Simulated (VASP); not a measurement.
# Cs2NdSe (P4/mmm) in VASP: further runs

Cs2NdSe is run at these levels: PBE, LDA; tasks: single point, relaxation of cell and atoms.

Program: VASP 6.6.1. These are calculated values, not measurements. Logs are shortened: lines on timing, memory, paths and dates and some standing lists are left out, and cuts for length are marked.

**1. The cell of the first run**

The structure is tetragonal, space group P4/mmm (No. 123). The conventional cell has a = 5.121 Å, b = 5.121 Å, c = 6.699 Å, α = 90.00°, β = 90.00°, γ = 90.00°. Cs (site symmetry 4mm) has 2 Cs at 3.24 to 3.46 Å and 4 Se at 3.97 Å and 4 Nd at 4.01 Å within 4.3 Å. Within 4.4 Å of Nd (site symmetry 4/mmm) lie 2 Se at 3.35 Å and 8 Cs at 4.01 Å. Se (site symmetry 4/mmm) has 2 Nd at 3.35 Å and 8 Cs at 3.97 Å within 4.4 Å.

The cell was built from a structure type or drawn by symmetry, and may not be a known phase.

**2. Single point, PBE**

Contents of INCAR:

```
  PREC = Accurate
  ENCUT = 500
  EDIFF = 1E-6
  ISMEAR = 0
  SIGMA = 0.1
  LREAL = False
  LASPH = True
  NELM = 200
  ALGO = Normal
  ISIF = 2
  LWAVE = False
  LCHARG = False
  GGA = PE
  NBANDS = 26
  GGA_COMPAT = False
  LMAXMIX = 6
```

Contents of KPOINTS:

```
Automatic mesh
0
Gamma
  4 4 4
```

Contents of POSCAR:

```
Cs2NdSe
1.0
    5.1206298192      0.0000000000      0.0000000000
    0.0000000000      5.1206298192      0.0000000000
    0.0000000000      0.0000000000      6.6985156704
Cs Nd Se
2 1 1
Direct
    0.0000000000      0.0000000000      0.2578939744
    0.0000000000      0.0000000000      0.7421060256
    0.5000000000      0.5000000000      0.0000000000
    0.5000000000      0.5000000000      0.5000000000
```

Potentials or basis: VASP PAW PBE potentials, release 64 (Cs_sv, Nd_3, Se), 4f in core.

Launch:

```bash
> cat potpaw_PBE.64/Cs_sv/POTCAR potpaw_PBE.64/Nd_3/POTCAR potpaw_PBE.64/Se/POTCAR > POTCAR
> mpirun -np 1 vasp_std > vasp.out
```

OUTCAR:

```text
PREC = Accurate
   ENCUT = 500
   EDIFF = 1E-6
   ISMEAR = 0
   LREAL = False
   LASPH = True
   NELM = 200
   ISIF = 2
   GGA = PE

 ion  position               nearest neighbor table
   1  0.000  0.000  0.258-
   2  0.000  0.000  0.742-
   3  0.500  0.500  0.000-
   4  0.500  0.500  0.500-

  LATTYP: Found a simple tetragonal cell.
 ALAT       =     5.1206298192
 C/A-ratio  =     1.3081429252

  Lattice vectors:

 A1 = (   5.1206298192,   0.0000000000,   0.0000000000)
 A2 = (   0.0000000000,   5.1206298192,   0.0000000000)
 A3 = (   0.0000000000,   0.0000000000,   6.6985156704)

Analysis of symmetry for initial positions (statically):
=====================================================================
 Subroutine PRICEL returns:
 Original cell was already a primitive cell.

 Routine SETGRP: Setting up the symmetry group for a
 simple tetragonal supercell.

 Subroutine GETGRP returns: Found 16 space group operations
 (whereof 16 operations were pure point group operations)
 out of a pool of 16 trial point group operations.

The static configuration has the point symmetry D_4h.

Analysis of symmetry for dynamics (positions and initial velocities):
=====================================================================
 Subroutine PRICEL returns:
 Original cell was already a primitive cell.

 Routine SETGRP: Setting up the symmetry group for a
 simple tetragonal supercell.

 Subroutine GETGRP returns: Found 16 space group operations
 (whereof 16 operations were pure point group operations)
 out of a pool of 16 trial point group operations.

The dynamic configuration has the point symmetry D_4h.

 Subroutine INISYM returns: Found 16 space group operations
 (whereof 16 operations are pure point group operations),
 and found     1 'primitive' translations

----------------------------------------------------------------------------------------

                                     Primitive cell

  volume of cell :     175.6408

  direct lattice vectors                    reciprocal lattice vectors
     5.120629819  0.000000000  0.000000000     0.195288477  0.000000000  0.000000000
     0.000000000  5.120629819  0.000000000     0.000000000  0.195288477  0.000000000
[... 78 lines left out ...]
   LSORBIT =      F    spin-orbit coupling
   LASPH  =      T    aspherical Exc in radial PAW
   ENCUT  =  500.0 eV  36.75 Ry    6.06 a.u.   9.34  9.34 12.21*2*pi/ulx,y,z
   NELM   =    200;   NELMIN=  2; NELMDL= -5     # of ELM steps
   EDIFF  = 0.1E-05   stopping-criterion for ELM
   LREAL  =      F    real-space projection
   EDIFFG = 0.1E-04   stopping-criterion for IOM
   NSW    =      0    number of steps for IOM
   IBRION =     -1    ionic relax: 0-MD 1-quasi-New 2-CG
   NFREE  =      0    steps in history (QN), initial steepest desc. (CG)
   ISIF   =      2    stress and relaxation
   ISYM   =      2    0-nonsym 1-usesym 2-fastsym
   POTIM  = 0.5000    time-step for ionic-motion
   TEBEG  =    0.0;   TEEND  =   0.0 temperature during run
   PSTRESS=    0.0 pullay stress
   NELECT =      35.0000    total number of electrons
   NUPDOWN=      -1.0000    fix difference up-down
   EMIN   =  10.00;   EMAX   =-10.00  energy-range for DOS
   EFERMI =   0.00;   METHOD = LEGACY
   ISMEAR =     0;   SIGMA  =   0.10  broadening in eV -4-tet -1-fermi 0-gaus
   EFERMI_NEDOS =   21; number of points for ismear=-14 and -15
   IALGO  =     38    algorithm
   IMIX   =      4    mixing-type and parameters
     AMIX     =   0.40;   BMIX     =  1.00
     AMIX_MAG =   1.60;   BMIX_MAG =  1.00
  volume/ion in A,a.u.               =      43.91       296.32
  Fermi-wavevector in a.u.,A,eV,Ry     =   0.956215  1.806985 12.440458  0.914348
  Thomas-Fermi vector in A             =   2.085123
   LORBIT       =      0    0 simple, 1 ext, 2 COOP (PROOUT), +10 PAW based schemes
   GGA     = PE    functional components
   LHFCALC =     F    Hartree Fock is set to
   AEXX    =    0.0000 exact exchange contribution
   IVDW    =     0    specifies the selected vdW correction
   LEPSILON=     F    determine dielectric tensor
   LRPA    =     F    only Hartree local field effects (RPA)
 non-spin polarized calculation
 Gauss-broadening in eV      SIGMA  =   0.10
  energy-cutoff  :      500.00
  volume of cell :      175.64
 maximum number of plane-waves:      4485
 NGX is ok and might be reduce to    40
   NGX = 19   NGY = 19   NGZ = 25

 number of electron      35.0000003 magnetization

 Free energy of the ion-electron system (eV)
  ---------------------------------------------------
  ext. energy  EPLUGINS =         0.00000000
  ---------------------------------------------------
  free energy    TOTEN  =       -10.52101458 eV

  energy without entropy =      -10.51342593  energy(sigma->0) =      -10.51722026

 E-fermi :   2.6646     XC(G=0):  -8.1926

 val. band max:        2.6228697867   @ k =   0.2500   0.2500   0.5000
 cond. band min:       2.7897849374   @ k =   0.5000   0.5000   0.0000
 fundamental gap:      0.1669151507
 Fermi energy:         2.6646433090

 k-point     1 :       0.0000    0.0000    0.0000
  band No.  band energies     occupation
      1     -36.8531      2.00000
      2     -20.6957      2.00000
      3     -20.1613      2.00000
      4     -17.9462      2.00000
      5     -17.8624      2.00000
      6     -17.8624      2.00000
[... 511 lines left out ...]
     25       6.8821      0.00000
     26       7.1565      0.00000

------------------------ aborting loop because EDIFF is reached ----------------------------------------

  FORCE on cell =-STRESS in cart. coord.  units (eV):
  Direction    XX          YY          ZZ          XY          YZ          ZX
  --------------------------------------------------------------------------------------
  -------------------------------------------------------------------------------------
  Total       -0.1319073     -0.1319073      0.0137496      0.0000000      0.0000000     -0.0000000
  in kB       -1.2032450     -1.2032450      0.1254223      0.0000000      0.0000000     -0.0000000
  external PRESSURE =      -0.7603559 kB  Pullay stress =       0.0000000 kB

 VOLUME and BASIS-vectors are now :
 -----------------------------------------------------------------------------
  energy-cutoff  :      500.00
  volume of cell :      175.64
      direct lattice vectors                 reciprocal lattice vectors
     5.120629819  0.000000000  0.000000000     0.195288477  0.000000000  0.000000000
     0.000000000  5.120629819  0.000000000     0.000000000  0.195288477  0.000000000
     0.000000000  0.000000000  6.698515670     0.000000000  0.000000000  0.149286805

 POSITION                                       TOTAL-FORCE (eV/Angst)
 -----------------------------------------------------------------------------------
      0.00000      0.00000      1.72751        -0.000000      0.000000     -0.007912
      0.00000      0.00000      4.97101         0.000000     -0.000000      0.007912
      2.56031      2.56031      0.00000         0.000000      0.000000      0.000000
      2.56031      2.56031      3.34926         0.000000      0.000000      0.000000
 -----------------------------------------------------------------------------------
    total drift:                                0.000000     -0.000000     -0.000000

  FREE ENERGIE OF THE ION-ELECTRON SYSTEM (eV)
  ---------------------------------------------------
  free  energy   TOTEN  =       -10.5210145836 eV

  energy  without entropy=      -10.5134259294  energy(sigma->0) =      -10.51722026
```

OSZICAR:

```text
N       E                     dE             d eps       ncg     rms          rms(c)
DAV:   1     0.252211361979E+03    0.25221E+03   -0.14048E+04   936   0.109E+03
DAV:   2     0.107921092912E+02   -0.24142E+03   -0.23465E+03  1244   0.234E+02
DAV:   3    -0.104191850411E+02   -0.21211E+02   -0.21060E+02  1484   0.651E+01
DAV:   4    -0.110465374330E+02   -0.62735E+00   -0.62573E+00  1328   0.101E+01
DAV:   5    -0.110648309093E+02   -0.18293E-01   -0.18286E-01  1368   0.116E+00    0.407E+00
DAV:   6    -0.105582075687E+02    0.50662E+00   -0.10634E+00  1100   0.308E+00    0.233E+00
DAV:   7    -0.105212511902E+02    0.36956E-01   -0.29614E-01  1244   0.189E+00    0.978E-01
DAV:   8    -0.105211654174E+02    0.85773E-04   -0.42081E-02  1186   0.782E-01    0.223E-01
DAV:   9    -0.105214113118E+02   -0.24589E-03   -0.14104E-02  1136   0.408E-01    0.160E-01
DAV:  10    -0.105209728243E+02    0.43849E-03   -0.19246E-03  1098   0.182E-01    0.489E-02
DAV:  11    -0.105210276347E+02   -0.54810E-04   -0.43185E-04  1192   0.807E-02    0.192E-02
DAV:  12    -0.105210153544E+02    0.12280E-04   -0.57094E-05  1174   0.257E-02    0.717E-03
DAV:  13    -0.105210169861E+02   -0.16317E-05   -0.44303E-06  1038   0.765E-03    0.691E-03
DAV:  14    -0.105210145420E+02    0.24442E-05   -0.80870E-06  1116   0.111E-02    0.156E-03
DAV:  15    -0.105210145836E+02   -0.41663E-07   -0.60434E-07   584   0.318E-03
   1 F= -.10521015E+02 E0= -.10517220E+02  d E =-.758865E-02
```

stdout:

```text
POSCAR found type information on POSCAR CsNdSe
 POSCAR found :  3 types and       4 ions
 scaLAPACK will be used
 LDA part: xc-table for (Slater+PW92), standard interpolation
 POSCAR, INCAR and KPOINTS ok, starting setup
 FFT: planning ... GRIDC
 FFT: planning ... GRID_SOFT
 FFT: planning ... GRID
 WAVECAR not read
 entering main loop
```

Wall time 72 s (1 thread of Intel Xeon Platinum 8259CL at 2.50GHz (Skylake/Cascade Lake), shared host); peak memory 0.32 GiB.

What came out:

```
Free energy            : -10.5210 eV
Pressure               : -0.1 GPa
Largest force          : 0.008 eV/Å
Band gap on the k mesh : zero (an odd number of electrons rules out a gap without spin polarisation)
```

Forces in eV/Å, atoms in the order of the input:
```
Cs   0.000  0.000 -0.008
Cs   0.000  0.000  0.008
Nd   0.000  0.000  0.000
Se   0.000  0.000  0.000
```

Stress tensor (GPa, compression positive):
```
-0.12  0.00  0.00
 0.00 -0.12  0.00
 0.00  0.00  0.01
```

Caveat: spin-orbit coupling is left out, which moves the levels of the heavy elements; the 4f electrons are frozen in the core, so they carry no moment and show no levels; the run has no spin polarisation.

**3. Single point, PBE**

This run uses another cell than the first one, of 45.10 Å³/atom.

Contents of INCAR:

```
SYSTEM = Cs2NdSe
PREC = Accurate
ENCUT = 500
EDIFF = 1E-6
ISMEAR = 0
SIGMA = 0.1
LREAL = .FALSE.
LASPH = .TRUE.
NELM = 200
ALGO = Normal
ISIF = 2
LWAVE = .FALSE.
LCHARG = .TRUE.
GGA = PE
LELF = .TRUE.
LVHAR = .TRUE.
NBANDS = 26
GGA_COMPAT = .FALSE.
LMAXMIX = 6
```

Contents of KPOINTS:

```
regular mesh
0
G
  4 4 4
  0 0 0
```

Contents of POSCAR:

```
Cs2NdSe
1.0
    5.1054359400      0.0000000000      0.0000000000
    0.0000000000      5.1054359400      0.0000000000
    0.0000000000      0.0000000000      6.9217938100
Cs Nd Se
2 1 1
Direct
    0.0000000000      0.0000000000      0.2298885500
    0.0000000000      0.0000000000      0.7701114500
    0.5000000000      0.5000000000      0.0000000000
    0.5000000000      0.5000000000      0.5000000000
```

Potentials or basis: VASP PAW PBE potentials, release 64 (Cs_sv, Nd_3, Se), 4f in core.

Launch:

```bash
> cat potpaw_PBE.64/Cs_sv/POTCAR potpaw_PBE.64/Nd_3/POTCAR potpaw_PBE.64/Se/POTCAR > POTCAR
> mpirun -np 1 vasp_std > vasp.out
```

OUTCAR:

```text
SYSTEM = Cs2NdSe
   PREC = Accurate
   ENCUT = 500
   EDIFF = 1E-6
   ISMEAR = 0
   LREAL = .FALSE.
   LASPH = .TRUE.
   NELM = 200
   ISIF = 2
   GGA = PE

 ion  position               nearest neighbor table
   1  0.000  0.000  0.230-
   2  0.000  0.000  0.770-
   3  0.500  0.500  0.000-
   4  0.500  0.500  0.500-

  LATTYP: Found a simple tetragonal cell.
 ALAT       =     5.1054359400
 C/A-ratio  =     1.3557693978

  Lattice vectors:

 A1 = (   5.1054359400,   0.0000000000,   0.0000000000)
 A2 = (   0.0000000000,   5.1054359400,   0.0000000000)
 A3 = (   0.0000000000,   0.0000000000,   6.9217938100)

Analysis of symmetry for initial positions (statically):
=====================================================================
 Subroutine PRICEL returns:
 Original cell was already a primitive cell.

 Routine SETGRP: Setting up the symmetry group for a
 simple tetragonal supercell.

 Subroutine GETGRP returns: Found 16 space group operations
 (whereof 16 operations were pure point group operations)
 out of a pool of 16 trial point group operations.

[... 157 lines left out ...]

  energy without entropy =      -10.10726101  energy(sigma->0) =      -10.11122988

 E-fermi :   2.3719     XC(G=0):  -8.0683

 val. band max:        2.3266202387   @ k =   0.5000   0.0000   0.0000
 cond. band min:       2.5212922973   @ k =   0.5000   0.0000   0.2500
 fundamental gap:      0.1946720587
 Fermi energy:         2.3718985523

 k-point     1 :       0.0000    0.0000    0.0000
  band No.  band energies     occupation
      1     -37.1352      2.00000
      2     -20.8649      2.00000
      3     -20.3634      2.00000
      4     -18.2309      2.00000
      5     -18.1448      2.00000
      6     -18.1448      2.00000
[... 511 lines left out ...]
     25       6.1346      0.00000
     26       6.5708      0.00000

------------------------ aborting loop because EDIFF is reached ----------------------------------------

  FORCE on cell =-STRESS in cart. coord.  units (eV):
  Direction    XX          YY          ZZ          XY          YZ          ZX
  --------------------------------------------------------------------------------------
  -------------------------------------------------------------------------------------
  Total        0.2924651      0.2924651     -1.5141275      0.0000000      0.0000000      0.0000000
  in kB        2.5971693      2.5971693    -13.4458642      0.0000000      0.0000000      0.0000000
  external PRESSURE =      -2.7505085 kB  Pullay stress =       0.0000000 kB

 VOLUME and BASIS-vectors are now :
 -----------------------------------------------------------------------------
  energy-cutoff  :      500.00
  volume of cell :      180.42
      direct lattice vectors                 reciprocal lattice vectors
     5.105435940  0.000000000  0.000000000     0.195869660  0.000000000  0.000000000
     0.000000000  5.105435940  0.000000000     0.000000000  0.195869660  0.000000000
     0.000000000  0.000000000  6.921793810     0.000000000  0.000000000  0.144471221

 POSITION                                       TOTAL-FORCE (eV/Angst)
 -----------------------------------------------------------------------------------
      0.00000      0.00000      1.59124        -0.000000      0.000000      1.819543
      0.00000      0.00000      5.33055         0.000000      0.000000     -1.819543
      2.55272      2.55272      0.00000         0.000000      0.000000      0.000000
      2.55272      2.55272      3.46090         0.000000      0.000000      0.000000
 -----------------------------------------------------------------------------------
    total drift:                                0.000000     -0.000000     -0.000000

  FREE ENERGIE OF THE ION-ELECTRON SYSTEM (eV)
  ---------------------------------------------------
  free  energy   TOTEN  =       -10.1151987528 eV

  energy  without entropy=      -10.1072610056  energy(sigma->0) =      -10.11122988
```

stdout:

```text
POSCAR found type information on POSCAR CsNdSe
 POSCAR found :  3 types and       4 ions
 scaLAPACK will be used
 LDA part: xc-table for (Slater+PW92), standard interpolation
 POSCAR, INCAR and KPOINTS ok, starting setup
 FFT: planning ... GRIDC
 FFT: planning ... GRID_SOFT
 FFT: planning ... GRID
 WAVECAR not read
 entering main loop
```

Run time: 65 s. Hardware: 1 thread of Intel Xeon Platinum 8259CL at 2.50GHz (Skylake/Cascade Lake), shared host; peak memory 0.31 GiB.

What came out:

```
Free energy            : -10.1152 eV
Pressure               : -0.3 GPa
Largest force          : 1.820 eV/Å
Band gap on the k mesh : zero (an odd number of electrons rules out a gap without spin polarisation)
```

Forces in eV/Å, atoms in the order of the input:
```
Cs   0.000  0.000  1.820
Cs   0.000  0.000 -1.820
Nd   0.000  0.000  0.000
Se   0.000  0.000  0.000
```

Stress tensor (GPa, compression positive):
```
 0.26  0.00  0.00
 0.00  0.26  0.00
 0.00  0.00 -1.34
```

Caveat: spin-orbit coupling is left out, which moves the levels of the heavy elements; the 4f electrons are frozen in the core, so they carry no moment and show no levels; the run has no spin polarisation; forces of over 1 eV/Å act on the atoms, so gaps and moduli don't describe the material at rest. With open d or f shells a metallic result of PBE can be an artefact of self-interaction; +U or a hybrid may open a gap.

**4. Relaxation of cell and atoms, PBE**

This run uses another cell than the first one, of 45.10 Å³/atom.

Contents of INCAR:

```
PREC = Accurate ; ENCUT = 500
EDIFF = 1E-7 ; ISMEAR = 0
SIGMA = 0.1 ; LREAL = F
LASPH = T ; NELM = 200
ALGO = Normal ; ISIF = 3
LWAVE = F ; LCHARG = F
GGA = PE ; IBRION = 2
NSW = 90 ; EDIFFG = -0.04
GGA_COMPAT = F ; NELMIN = 4
LMAXMIX = 6
```

Contents of KPOINTS:

```
regular mesh
0
Gamma
  4 4 4
```

POSCAR is that of step 3.

Launch:

```bash
> cat potpaw_PBE.64/Cs_sv/POTCAR potpaw_PBE.64/Nd_3/POTCAR potpaw_PBE.64/Se/POTCAR > POTCAR
> mpirun -np 1 vasp_std > vasp.out
```

Run time: 5 min. Hardware: 1 thread of Intel Xeon Platinum 8259CL at 2.50GHz (Skylake/Cascade Lake), shared host; peak memory 0.33 GiB.

Results (log left out):

```
Free energy                           : -10.5209 eV
Relaxed volume                        : 43.94 Å³/atom
Relaxed cell                          : a = 5.127 Å, b = 5.127 Å, c = 6.686 Å, α = 90.00°, β = 90.00°, γ = 90.00°
Space group after relaxing (to 0.1 Å) : P4/mmm (No. 123)
Energy gained by relaxing             : 101.4 meV/atom
Ionic steps                           : 7
Pressure after relaxing               : -0.1 GPa
Largest force after relaxing          : 0.006 eV/Å
Band gap on the k mesh                : zero (an odd number of electrons rules out a gap without spin polarisation)
```

Forces on the atoms (eV/Å):
```
Cs   0.000  0.000  0.006
Cs   0.000  0.000 -0.006
Nd   0.000  0.000  0.000
Se   0.000  0.000  0.000
```

Stress tensor (GPa, compression positive):
```
-0.14  0.00  0.00
 0.00 -0.14  0.00
 0.00  0.00  0.09
```

The path:
```tsv
step	energy change (eV)	largest force (eV/Å)	pressure (GPa)	volume (Å³)
1	0.0000	1.8196	-0.28	180.42
2	-0.2800	1.0649	-0.36	178.34
3	-0.3786	0.5137	0.27	175.08
4	-0.4013	0.1888	-0.10	176.27
5	-0.4033	0.0596	-0.04	176.03
6	-0.4033	0.0106	-0.01	175.94
7	-0.4057	0.0062	-0.07	175.77
```

Final structure:
```xyz
4
Lattice="5.1274 0.0000 0.0000 0.0000 5.1274 0.0000 0.0000 0.0000 6.6859" Properties=species:S:1:pos:R:3 pbc="T T T"
Cs    0.0000    0.0000    1.7217
Cs    5.1274    0.0000    4.9641
Nd    2.5637    2.5637    0.0000
Se    2.5637    2.5637    3.3429
```

Levels at points of the mesh, in eV from the Fermi level:
| k point | band 16 | band 17 | band 18 | band 19 | band 20 | band 21 |
| --- | --- | --- | --- | --- | --- | --- |
| (0.00, 0.00, 0.00) | -1.86 | -1.62 | -0.90 | 0.52 | 0.94 | 0.99 |
| (0.50, 0.00, 0.00) | -2.06 | -0.96 | -0.08 | 0.26 | 0.49 | 1.07 |
| (0.50, 0.50, 0.00) | -2.28 | 0.13 | 0.40 | 0.66 | 0.66 | 0.81 |
| (0.00, 0.00, 0.50) | -1.94 | -0.99 | -0.77 | 0.58 | 1.28 | 1.40 |
| (0.50, 0.00, 0.50) | -2.24 | -0.70 | 0.47 | 0.56 | 1.02 | 1.36 |
| (0.50, 0.50, 0.50) | -2.31 | 0.42 | 0.84 | 1.01 | 1.01 | 1.30 |

Caveat: spin-orbit coupling is left out, which moves the levels of the heavy elements; the 4f electrons are frozen in the core, so they carry no moment and show no levels; the run has no spin polarisation. With open d or f shells a metallic result of PBE can be an artefact of self-interaction; +U or a hybrid may open a gap.

[end of part 1 of 2]
